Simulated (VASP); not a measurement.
# SiC in VASP: notebook, part 2 of 2

VASP 6.6.1.

## (4) Relaxation of cell and atoms, PBEsol, target pressure 5 GPa, at which the enthalpy is minimised

This run uses another cell than the first one, of 10.35 Å³/atom.

INCAR reads:

```
ALGO     = Normal         # electronic algorithm
EDIFF    = 1E-7           # SCF threshold, eV
EDIFFG   = -0.01          # ionic threshold
ENCUT    = 600            # plane-wave cutoff, eV
GGA      = PS             # functional
GGA_COMPAT= False        
IBRION   = 2              # ionic algorithm
ISIF     = 3              # what is computed and relaxed
ISMEAR   = -1             # smearing method
LASPH    = True           # aspherical terms in the spheres
LCHARG   = False          # write CHGCAR
LREAL    = False          # projectors in reciprocal space
LWAVE    = False          # write WAVECAR
NELM     = 120            # most SCF steps
NELMIN   = 4            
NSW      = 60             # ionic steps
PREC     = Accurate       # precision mode
PSTRESS  = 50.0         
SIGMA    = 0.05           # smearing width, eV
```

KPOINTS reads:

```
k-points
0
Gamma
  10 10 10
```

POSCAR reads:

```
SiC
1.0
    0.0000000000      2.1790000000      2.1790000000
    2.1790000000      0.0000000000      2.1790000000
    2.1790000000      2.1790000000      0.0000000000
Si C
1 1
Direct
    0.0000000000      0.0000000000      0.0000000000
    0.7500000000      0.7500000000      0.7500000000
```

Potentials or basis: VASP PAW PBE potentials, release 64 (Si, C).

Command:

```bash
> cat potpaw_PBE.64/Si/POTCAR potpaw_PBE.64/C/POTCAR > POTCAR
> mpirun -np 1 vasp_std > vasp.out
```

OUTCAR:

```text
EDIFF = 1E-7
   EDIFFG = -0.01
   ENCUT = 600
   GGA = PS
   IBRION = 2
   ISIF = 3
   ISMEAR = -1
   LASPH = True
   LREAL = False
   NELM = 120
   NELMIN = 4
   NSW = 60
   PREC = Accurate
   PSTRESS = 50.0

 ion  position               nearest neighbor table
   1  0.000  0.000  0.000-   2 1.89   2 1.89   2 1.89   2 1.89
   2  0.750  0.750  0.750-   1 1.89   1 1.89   1 1.89   1 1.89

  LATTYP: Found a face centered cubic cell.
 ALAT       =     4.3580000000

  Lattice vectors:

 A1 = (   0.0000000000,   2.1790000000,   2.1790000000)
 A2 = (   2.1790000000,   0.0000000000,   2.1790000000)
 A3 = (   2.1790000000,   2.1790000000,   0.0000000000)

Analysis of symmetry for initial positions (statically):
=====================================================================
 Subroutine PRICEL returns:
 Original cell was already a primitive cell.

 Routine SETGRP: Setting up the symmetry group for a
 face centered cubic supercell.

 Subroutine GETGRP returns: Found 24 space group operations
 (whereof 24 operations were pure point group operations)
 out of a pool of 48 trial point group operations.

The static configuration has the point symmetry T_d .

Analysis of symmetry for dynamics (positions and initial velocities):
=====================================================================
 Subroutine PRICEL returns:
 Original cell was already a primitive cell.

 Routine SETGRP: Setting up the symmetry group for a
 face centered cubic supercell.

 Subroutine GETGRP returns: Found 24 space group operations
 (whereof 24 operations were pure point group operations)
 out of a pool of 48 trial point group operations.

The dynamic configuration has the point symmetry T_d .

 Subroutine INISYM returns: Found 24 space group operations
 (whereof 24 operations are pure point group operations),
 and found     1 'primitive' translations

----------------------------------------------------------------------------------------
[... 125 lines left out ...]
 non-spin polarized calculation
  energy-cutoff  :      600.00
  volume of cell :       20.69
 maximum number of plane-waves:       701
 NGX is ok and might be reduce to    28

--------------------------------------- Ionic step        1  -------------------------------------------

 number of electron       8.0000000 magnetization

 Free energy of the ion-electron system (eV)
  ---------------------------------------------------
  ext. energy  EPLUGINS =         0.00000000
  ---------------------------------------------------
  free energy    TOTEN  =       -15.91610825 eV

  energy without entropy =      -15.91610819  energy(sigma->0) =      -15.91610822

------------------------ aborting loop because EDIFF is reached ----------------------------------------

  FORCE on cell =-STRESS in cart. coord.  units (eV):
  Direction    XX          YY          ZZ          XY          YZ          ZX
  --------------------------------------------------------------------------------------
  -------------------------------------------------------------------------------------
  Total        0.0051830      0.0051830      0.0051830     -0.0000000      0.0000000     -0.0000000
  in kB        0.4013179      0.4013179      0.4013179     -0.0000000      0.0000000     -0.0000000
  external PRESSURE =     -49.5986821 kB  Pullay stress =      50.0000000 kB
[... 63 lines left out ...]
--------------------------------------- Ionic step        3  -------------------------------------------

 number of electron       8.0000000 magnetization

 Free energy of the ion-electron system (eV)
  ---------------------------------------------------
  ext. energy  EPLUGINS =         0.00000000
  ---------------------------------------------------
  free energy    TOTEN  =       -15.90935822 eV

  energy without entropy =      -15.90935816  energy(sigma->0) =      -15.90935819

 E-fermi :   8.9258     XC(G=0): -11.5974

 val. band max:        8.2985488165   @ k =   0.0000   0.0000   0.0000
 cond. band min:       9.5130453111   @ k =   0.5000   0.5000   0.0000
 fundamental gap:      1.2144964947
 Fermi energy:         8.9258074673

 k-point     1 :       0.0000    0.0000    0.0000
  band No.  band energies     occupation
      1      -7.2953      2.00000
      2       8.2985      1.99999
      3       8.2985      1.99999
      4       8.2985      1.99999
      5      14.7353      0.00000
      6      15.6910      0.00000
      7      15.6910      0.00000
      8      15.6910      0.00000
[... 243 lines left out ...]
 k-point    24 :       0.4000    0.3000    0.0000
  band No.  band energies     occupation
      1      -4.0786      2.00000
      2       2.6879      2.00000
      3       5.0718      2.00000
      4       5.6188      2.00000
      5      11.0713      0.00000
      6      13.8996      0.00000
      7      20.0839      0.00000
      8      20.3649      0.00000

 [... further k-points ...]

------------------------ aborting loop because EDIFF is reached ----------------------------------------

  FORCE on cell =-STRESS in cart. coord.  units (eV):
  Direction    XX          YY          ZZ          XY          YZ          ZX
  --------------------------------------------------------------------------------------
  -------------------------------------------------------------------------------------
  Total        0.6295999      0.6295999      0.6295999      0.0000000      0.0000000      0.0000000
  in kB       49.8070256     49.8070256     49.8070256      0.0000000      0.0000000      0.0000000
  external PRESSURE =      -0.1929744 kB  Pullay stress =      50.0000000 kB
[... 21 lines left out ...]
  energy  without entropy=      -15.9093581553  energy(sigma->0) =      -15.90935819

  enthalpy is  TOTEN    =       -15.2773189936 eV   P V=        0.6320392269

 reached required accuracy - stopping structural energy minimisation
```

Run time: 24 s. Hardware: 1 thread of AMD EPYC 7R43 (Zen 3), shared host; peak memory 0.12 GiB.

Results:

- Free energy: -15.9094 eV
- Relaxed volume: 10.13 Å³/atom
- Relaxed cell: a = 3.060 Å, b = 3.060 Å, c = 3.060 Å, α = 60.00°, β = 60.00°, γ = 60.00°
- Space group after relaxing (to 0.1 Å): F-43m (No. 216)
- Energy change on relaxing (the run minimises the enthalpy): +3.4 meV/atom
- Ionic steps: 3
- Pressure after relaxing: 5.0 GPa
- Band gap on the k mesh: 1.21 eV (least direct gap 4.47 eV)

Step by step:
```csv
step,energy change (eV),largest force (eV/Å),pressure (GPa),volume (Å³)
1,0.0000,0.0000,0.04,20.69
2,0.0323,0.0000,11.34,19.75
3,0.0068,0.0000,4.98,20.25
```

Final structure:
```yaml
crystal:
  lattice:
    - [0.00000, 2.16347, 2.16347]
    - [2.16347, 0.00000, 2.16347]
    - [2.16347, 2.16347, 0.00000]
  atoms:
    - { symbol: Si, position: [0.00000, 0.00000, 0.00000] }
    - { symbol: C, position: [0.75000, 0.75000, 0.75000] }
```

Levels at points of the mesh, in eV from the valence-band top:
```
           k point  band 1  band 2  band 3  band 4  band 5  band 6  band 7  band 8
(0.00, 0.00, 0.00)  -15.59    0.00    0.00    0.00    6.44    7.39    7.39    7.39
(0.50, 0.00, 0.00)  -11.91   -8.72   -1.06   -1.06    5.57    7.23    7.23   10.03
(0.50, 0.50, 0.00)  -10.42   -7.90   -3.25   -3.25    1.21    4.27   14.20   14.20
```

Caveat: the cell is relaxed towards a set pressure, so the run minimises the enthalpy, not the energy; the PAW data sets were made with another functional, which shifts forces and pressure a little. PBEsol gaps usually lie below the measured ones, often by a third to a half.

## (5) Relaxation of cell and atoms, PBEsol, target pressure 10 GPa, at which the enthalpy is minimised

This run uses another cell than the first one, of 10.35 Å³/atom.

INCAR reads:

```
SYSTEM = SiC
  PREC = Accurate
  ENCUT = 600
  EDIFF = 1E-7
  ISMEAR = -1
  SIGMA = 0.05
  LREAL = .False.
  LASPH = .True.
  NELM = 120
  ALGO = Normal
  ISIF = 3
  LWAVE = .False.
  LCHARG = .False.
  GGA = PS
  IBRION = 2
  NSW = 60
  EDIFFG = -0.01
  PSTRESS = 100.0
  GGA_COMPAT = .False.
  NELMIN = 4
```

KPOINTS reads:

```
regular mesh
0
Gamma
  10 10 10
  0 0 0
```

POSCAR is that of step 4.

Command:

```bash
> cat potpaw_PBE.64/Si/POTCAR potpaw_PBE.64/C/POTCAR > POTCAR
> mpirun -np 1 vasp_std > vasp.out
```

It took 25 s on 1 thread of AMD EPYC 7R43 (Zen 3), shared host; peak memory 0.12 GiB.

It converged, with:

```yaml
Free_energy: -15.8912 eV
Relaxed_volume: 9.93 Å³/atom
Relaxed_cell: a = 3.040 Å, b = 3.040 Å, c = 3.040 Å, α = 60.00°, β = 60.00°, γ = 60.00°
Space_group_after_relaxing_to_0.1_Å: F-43m (No. 216)
Energy_change_on_relaxing_the_run_minimises_the_enthalpy: +12.5 meV/atom
Ionic_steps: 3
Pressure_after_relaxing: 9.9 GPa
Band_gap_on_the_k_mesh: 1.20 eV (least direct gap 4.49 eV)
```

The path:
```tsv
step	energy change (eV)	largest force (eV/Å)	pressure (GPa)	volume (Å³)
1	0.0000	0.0000	0.04	20.69
2	0.1357	0.0000	25.11	18.83
3	0.0249	0.0000	9.88	19.86
```

Final structure:
```cif
data_structure
_symmetry_space_group_name_H-M 'P 1'
_symmetry_Int_Tables_number 1
_cell_length_a 3.0396
_cell_length_b 3.0396
_cell_length_c 3.0396
_cell_angle_alpha 60.000
_cell_angle_beta 60.000
_cell_angle_gamma 60.000
_cell_volume 19.86
loop_
_atom_site_label
_atom_site_type_symbol
_atom_site_fract_x
_atom_site_fract_y
_atom_site_fract_z
_atom_site_occupancy
Si1 Si 0.00000 0.00000 0.00000 1
C1 C 0.75000 0.75000 0.75000 1
```

Levels at points of the mesh, in eV from the valence-band top:
```tsv
k point	band 2	band 3	band 4	band 5	band 6	band 7
(0.00, 0.00, 0.00)	0.00	0.00	0.00	6.67	7.53	7.53
(0.50, 0.00, 0.00)	-8.83	-1.06	-1.06	5.75	7.31	7.31
(0.50, 0.50, 0.00)	-7.97	-3.29	-3.29	1.20	4.34	14.43
```

Caveat: the cell is relaxed towards a set pressure, so the run minimises the enthalpy, not the energy; the PAW data sets were made with another functional, which shifts forces and pressure a little. A k mesh can miss the band edges.

## (6) Overview

```csv
task,cell,k mesh,gap on the mesh (eV),pressure (GPa)
single point,"a = 3.144, b = 3.144, c = 3.082 Å, angles 60.7, 60.7, 58.7°, 2 atoms",9 × 9 × 9,1.21,-8.1
relaxation of cell and atoms,"relaxed to 2 GPa from a = 3.082 Å, angles 60.0°, 2 atoms",10 × 10 × 10,1.23,2.0
relaxation of cell and atoms,"relaxed to 5 GPa from a = 3.082 Å, angles 60.0°, 2 atoms",10 × 10 × 10,1.21,5.0
relaxation of cell and atoms,"relaxed to 10 GPa from a = 3.082 Å, angles 60.0°, 2 atoms",10 × 10 × 10,1.20,9.9
```

Alike in all rows: level PBEsol; potentials or basis VASP PAW PBE potentials, release 64 (Si, C); no spin polarisation; cutoff (eV) 600; smearing fermi-dirac 0.05 eV.

Caveats: the PAW data sets were made with another functional, which shifts forces and pressure a little; the cell is relaxed towards a set pressure, so the run minimises the enthalpy, not the energy (at least some runs); the stress differs along the axes, from -15 to -5 GPa (at least some runs).

Total energies depend on the potentials used, so only differences within one code and one set of settings carry meaning.
